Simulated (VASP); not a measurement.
# TiBrF3 (R3m) in VASP: single point with PBE

Aim: the single point of TiBrF3 with PBE.

All numbers are computed with VASP 6.6.1; they aren't measurements. Logs are shortened: lines on timing, memory, paths and dates and some standing lists are left out, and cuts for length are marked.

**1. The cell of the first run**

The structure is trigonal, space group R3m (No. 160). Conventional cell: a = 7.361 Å, b = 7.361 Å, c = 8.307 Å, α = 90.00°, β = 90.00°, γ = 120.00°. Ti (site symmetry 3m) has 3 F at 1.76 Å and 1 Br at 2.35 Å within 2.4 Å. Br (site symmetry 3m) has 1 Ti at 2.35 Å within 3.1 Å. F (site symmetry m) has 1 Ti at 1.76 Å within 2.3 Å.

**2. Single point, PBE, collinear spin**

Contents of INCAR:

```
PREC     = Accurate       # precision mode
ENCUT    = 600            # plane-wave cutoff, eV
EDIFF    = 1E-6           # SCF threshold, eV
ISMEAR   = 0              # smearing method
SIGMA    = 0.15           # smearing width, eV
LREAL    = F              # projectors in reciprocal space
LASPH    = T              # aspherical terms in the spheres
NELM     = 200            # most SCF steps
ALGO     = Normal         # electronic algorithm
ISIF     = 2              # what is computed and relaxed
LWAVE    = F              # write WAVECAR
LCHARG   = T              # write CHGCAR
ISPIN    = 2              # spin polarisation
MAGMOM   = 1 0 0 0 0      # initial moments
LORBIT   = 11             # projections on sites
LMAXMIX  = 4              # l up to which the mixer works
GGA      = PE             # functional
LELF     = T              # ELF
LVHAR    = T            
NBANDS   = 32             # bands
GGA_COMPAT= F
```

Contents of KPOINTS:

```
Automatic mesh
0
Gamma
  3 3 3
```

Contents of POSCAR:

```
TiBrF3
1.0
    3.6804443061      2.1249055108      2.7690036541
   -3.6804443061      2.1249055108      2.7690036541
    0.0000000000     -4.2498110217      2.7690036541
Ti Br F
1 1 3
Direct
    0.0023937937      0.0023937937      0.0023937937
    0.7199928133      0.7199928133      0.7199928133
    0.8114500778      0.2025816576      0.2025816576
    0.2025816576      0.2025816576      0.8114500778
    0.2025816576      0.8114500778      0.2025816576
```

Potentials or basis: VASP PAW PBE potentials, release 64 (Ti_sv, Br, F).

On the command line:

```bash
> cat potpaw_PBE.64/Ti_sv/POTCAR potpaw_PBE.64/Br/POTCAR potpaw_PBE.64/F/POTCAR > POTCAR
> mpirun -np 1 vasp_std > vasp.out
```

OUTCAR:

```text
PREC = Accurate
   ENCUT = 600
   EDIFF = 1E-6
   ISMEAR = 0
   LREAL = F
   LASPH = T
   NELM = 200
   ISIF = 2
   ISPIN = 2
   LORBIT = 11
   GGA = PE

 ion  position               nearest neighbor table
   1  0.002  0.002  0.002-   4 1.76   3 1.76   5 1.76   2 2.35
   2  0.720  0.720  0.720-   1 2.35
   3  0.811  0.203  0.203-   1 1.76
   4  0.203  0.203  0.811-   1 1.76
   5  0.203  0.811  0.203-   1 1.76

  LATTYP: Found a trigonal (rhomboedric) cell.
 ALAT       =     5.0723046987
 COS(alpha) =    -0.0529792855

  Lattice vectors:

 A1 = (   3.6804443061,   2.1249055108,   2.7690036541)
 A2 = (  -3.6804443061,   2.1249055108,   2.7690036541)
 A3 = (   0.0000000000,  -4.2498110217,   2.7690036541)

Analysis of symmetry for initial positions (statically):
=====================================================================
 Subroutine PRICEL returns:
 Original cell was already a primitive cell.

 Routine SETGRP: Setting up the symmetry group for a
 trigonal (rhombohedral) supercell.

 Subroutine GETGRP returns: Found  6 space group operations
 (whereof  6 operations were pure point group operations)
 out of a pool of 12 trial point group operations.

The static configuration has the point symmetry C_3v.

Analysis of symmetry for dynamics (positions and initial velocities):
=====================================================================
 Subroutine PRICEL returns:
 Original cell was already a primitive cell.

 Routine SETGRP: Setting up the symmetry group for a
 trigonal (rhombohedral) supercell.

 Subroutine GETGRP returns: Found  6 space group operations
 (whereof  6 operations were pure point group operations)
 out of a pool of 12 trial point group operations.

The dynamic configuration has the point symmetry C_3v.

Analysis of structural, dynamic, and magnetic symmetry:
=====================================================================
 Subroutine PRICEL returns:
 Original cell was already a primitive cell.

 Routine SETGRP: Setting up the symmetry group for a
 trigonal (rhombohedral) supercell.

 Subroutine GETGRP returns: Found  6 space group operations
 (whereof  6 operations were pure point group operations)
 out of a pool of 12 trial point group operations.

The overall configuration has the point symmetry C_3v.

 Subroutine INISYM returns: Found  6 space group operations
 (whereof  6 operations are pure point group operations),
 and found     1 'primitive' translations

----------------------------------------------------------------------------------------

                                     Primitive cell

  volume of cell :     129.9316

  direct lattice vectors                    reciprocal lattice vectors
     3.680444306  2.124905511  2.769003654     0.135853163  0.078434860  0.120380243
    -3.680444306  2.124905511  2.769003654    -0.135853163  0.078434860  0.120380243
     0.000000000 -4.249811022  2.769003654     0.000000000 -0.156869720  0.120380243

  length of vectors
     5.072304699  5.072304699  5.072304699     0.197735966  0.197735966  0.197735966

  position of ions in fractional coordinates (direct lattice)
     0.002393794  0.002393794  0.002393794
     0.719992813  0.719992813  0.719992813
     0.811450078  0.202581658  0.202581658
     0.202581658  0.202581658  0.811450078
     0.202581658  0.811450078  0.202581658

  ion indices of the primitive-cell ions
   primitive index   ion index
                 1           1
                 2           2
                 3           3
                 4           4
                 5           5

----------------------------------------------------------------------------------------

 KPOINTS: Automatic mesh

Automatic generation of k-mesh.
 Grid dimensions read from file:
 generate k-points for:    3    3    3

 Generating k-lattice:

  Cartesian coordinates                     Fractional coordinates (reciprocal lattice)
     0.045284388  0.026144953  0.040126748     0.333333333 -0.000000000 -0.000000000
    -0.045284388  0.026144953  0.040126748    -0.000000000  0.333333333 -0.000000000
     0.000000000 -0.052289907  0.040126748     0.000000000  0.000000000  0.333333333

  Length of vectors
     0.065911989  0.065911989  0.065911989

  Shift w.r.t. Gamma in fractional coordinates (k-lattice)
     0.000000000  0.000000000  0.000000000

 Subroutine IBZKPT returns following result:
 ===========================================

 Found      6 irreducible k-points:

 Following reciprocal coordinates:
            Coordinates               Weight
  0.000000  0.000000  0.000000      1.000000
  0.333333 -0.000000 -0.000000      6.000000
  0.333333  0.333333 -0.000000      6.000000
 -0.333333  0.333333  0.000000      6.000000
  0.333333  0.333333  0.333333      2.000000
 -0.333333  0.333333  0.333333      6.000000
   k-points           NKPTS =      6   k-points in BZ     NKDIM =      6   number of bands    NBANDS=     32
   number of dos      NEDOS =    301   number of ions     NIONS =      5
   total plane-waves  NPLWV =  74088
   dimension x,y,z NGX =    42 NGY =   42 NGZ =   42
   dimension x,y,z NGXF=    84 NGYF=   84 NGZF=   84
   ions per type =               1   1   3
   NGX,Y,Z   is equivalent  to a cutoff of  13.77, 13.77, 13.77 a.u.
   NGXF,Y,Z  is equivalent  to a cutoff of  27.53, 27.53, 27.53 a.u.
 SYSTEM =  unknown system
   PREC   = accura    normal or accurate (medium, high low for compatibility)
   ISTART =      0    job   : 0-new  1-cont  2-samecut
   ICHARG =      2    charge: 1-file 2-atom 10-const
   ISPIN  =      2    spin polarized calculation?
   LNONCOLLINEAR =      F non collinear calculations
   LSORBIT =      F    spin-orbit coupling
   LASPH  =      T    aspherical Exc in radial PAW
   ENCUT  =  600.0 eV  44.10 Ry    6.64 a.u.  10.13 10.13 10.13*2*pi/ulx,y,z
   NELM   =    200;   NELMIN=  2; NELMDL= -5     # of ELM steps
   EDIFF  = 0.1E-05   stopping-criterion for ELM
   LREAL  =      F    real-space projection
   EDIFFG = 0.1E-04   stopping-criterion for IOM
   NSW    =      0    number of steps for IOM
   IBRION =     -1    ionic relax: 0-MD 1-quasi-New 2-CG
   NFREE  =      0    steps in history (QN), initial steepest desc. (CG)
   ISIF   =      2    stress and relaxation
   ISYM   =      2    0-nonsym 1-usesym 2-fastsym
   POTIM  = 0.5000    time-step for ionic-motion
   TEBEG  =    0.0;   TEEND  =   0.0 temperature during run
   PSTRESS=    0.0 pullay stress
   NELECT =      40.0000    total number of electrons
   NUPDOWN=      -1.0000    fix difference up-down
   EMIN   =  10.00;   EMAX   =-10.00  energy-range for DOS
   EFERMI =   0.00;   METHOD = LEGACY
   ISMEAR =     0;   SIGMA  =   0.15  broadening in eV -4-tet -1-fermi 0-gaus
   EFERMI_NEDOS =   21; number of points for ismear=-14 and -15
   IALGO  =     38    algorithm
   IMIX   =      4    mixing-type and parameters
     AMIX     =   0.40;   BMIX     =  1.00
     AMIX_MAG =   1.60;   BMIX_MAG =  1.00
  volume/ion in A,a.u.               =      25.99       175.36
  Fermi-wavevector in a.u.,A,eV,Ry     =   1.105410  2.088921 16.625376  1.221931
  Thomas-Fermi vector in A             =   2.241896
   LORBIT       =     11    0 simple, 1 ext, 2 COOP (PROOUT), +10 PAW based schemes
   GGA     = PE    functional components
   LHFCALC =     F    Hartree Fock is set to
   AEXX    =    0.0000 exact exchange contribution
   IVDW    =     0    specifies the selected vdW correction
   LEPSILON=     F    determine dielectric tensor
   LRPA    =     F    only Hartree local field effects (RPA)
 spin polarized calculation
 Gauss-broadening in eV      SIGMA  =   0.15
  energy-cutoff  :      600.00
  volume of cell :      129.93
 maximum number of plane-waves:      4351
 NGX is ok and might be reduce to    42

 number of electron      39.9999989 magnetization       0.0000000

 number of electron      39.9999989 magnetization      -0.0000044

 Free energy of the ion-electron system (eV)
  ---------------------------------------------------
  ext. energy  EPLUGINS =         0.00000000
  ---------------------------------------------------
  free energy    TOTEN  =       -28.79746899 eV

  energy without entropy =      -28.79746899  energy(sigma->0) =      -28.79746899

 E-fermi :  -2.1904     XC(G=0):  -6.9433

 val. band max:       -2.9493928939   @ k =   0.0000   0.0000   0.0000
 cond. band min:       0.5785188896   @ k =   0.3333  -0.0000  -0.0000
 fundamental gap:      3.5279117835
 Fermi energy:        -2.1903609157

 spin component 1

 k-point     1 :       0.0000    0.0000    0.0000
  band No.  band energies     occupation
      1     -59.4458      1.00000
      2     -35.9541      1.00000
      3     -35.9541      1.00000
      4     -35.6715      1.00000
      5     -24.5948      1.00000
      6     -24.2754      1.00000
[... 199 lines left out ...]
     31       8.2317      0.00000
     32       9.0663      0.00000
 Fermi energy:        -2.1903609157

 spin component 2

 k-point     1 :       0.0000    0.0000    0.0000
  band No.  band energies     occupation
      1     -59.4459      1.00000
      2     -35.9541      1.00000
      3     -35.9541      1.00000
      4     -35.6715      1.00000
      5     -24.5948      1.00000
      6     -24.2754      1.00000
[... 199 lines left out ...]
     31       8.2317      0.00000
     32       9.0663      0.00000

------------------------ aborting loop because EDIFF is reached ----------------------------------------

  FORCE on cell =-STRESS in cart. coord.  units (eV):
  Direction    XX          YY          ZZ          XY          YZ          ZX
  --------------------------------------------------------------------------------------
  -------------------------------------------------------------------------------------
  Total        0.6031442      0.6031442     -0.0206911      0.0000000      0.0000000      0.0000000
  in kB        7.4373312      7.4373312     -0.2551405      0.0000000      0.0000000      0.0000000
  external PRESSURE =       4.8731739 kB  Pullay stress =       0.0000000 kB

 VOLUME and BASIS-vectors are now :
 -----------------------------------------------------------------------------
  energy-cutoff  :      600.00
  volume of cell :      129.93
      direct lattice vectors                 reciprocal lattice vectors
     3.680444306  2.124905511  2.769003654     0.135853163  0.078434860  0.120380243
    -3.680444306  2.124905511  2.769003654    -0.135853163  0.078434860  0.120380243
     0.000000000 -4.249811022  2.769003654     0.000000000 -0.156869720  0.120380243

 POSITION                                       TOTAL-FORCE (eV/Angst)
 -----------------------------------------------------------------------------------
      0.00000     -0.00000      0.01989         0.000000      0.000000     -0.253315
      0.00000     -0.00000      5.98099         0.000000     -0.000000      0.026101
      2.24091      1.29379      3.36881        -0.174082     -0.100506      0.075738
      0.00000     -2.58758      3.36881         0.000000      0.201013      0.075738
     -2.24091      1.29379      3.36881         0.174082     -0.100506      0.075738
 -----------------------------------------------------------------------------------
    total drift:                               -0.000000     -0.000001     -0.001022

  FREE ENERGIE OF THE ION-ELECTRON SYSTEM (eV)
  ---------------------------------------------------
  free  energy   TOTEN  =       -28.7974689930 eV

  energy  without entropy=      -28.7974689930  energy(sigma->0) =      -28.79746899

 total charge

# of ion       s       p       d       tot
------------------------------------------
    1        2.241   6.263   1.913  10.417
    2        1.617   3.247   0.013   4.877
    3        1.745   4.318   0.000   6.063
    4        1.745   4.318   0.000   6.063
    5        1.745   4.318   0.000   6.063
--------------------------------------------------
tot          9.094  22.462   1.926  33.483

 magnetization (x)

# of ion       s       p       d       tot
------------------------------------------
    1        0.000   0.000  -0.000  -0.000
    2       -0.000   0.000   0.000   0.000
    3       -0.000  -0.000   0.000  -0.000
    4       -0.000  -0.000   0.000  -0.000
    5       -0.000  -0.000   0.000  -0.000
--------------------------------------------------
tot         -0.000  -0.000  -0.000  -0.000
```

Wall time 1.8 min (1 thread of Intel Xeon 8481C, shared host); peak memory 0.33 GiB.

Results:

| Quantity | Value |
| --- | --- |
| Free energy | -28.7975 eV |
| Pressure | 0.5 GPa |
| Largest force | 0.253 eV/Å |
| Band gap on the k mesh | 3.53 eV |
| Net moment | 0.00 μB per cell |
| Valence electrons inside the program's atomic spheres | Ti 10.42; Br 4.88; F 6.06 |

Forces on the atoms (eV/Å):
```
Ti   0.000  0.000 -0.253
Br   0.000  0.000  0.026
F   -0.174 -0.101  0.076
F    0.000  0.201  0.076
F    0.174 -0.101  0.076
```

A k mesh can miss the band edges.
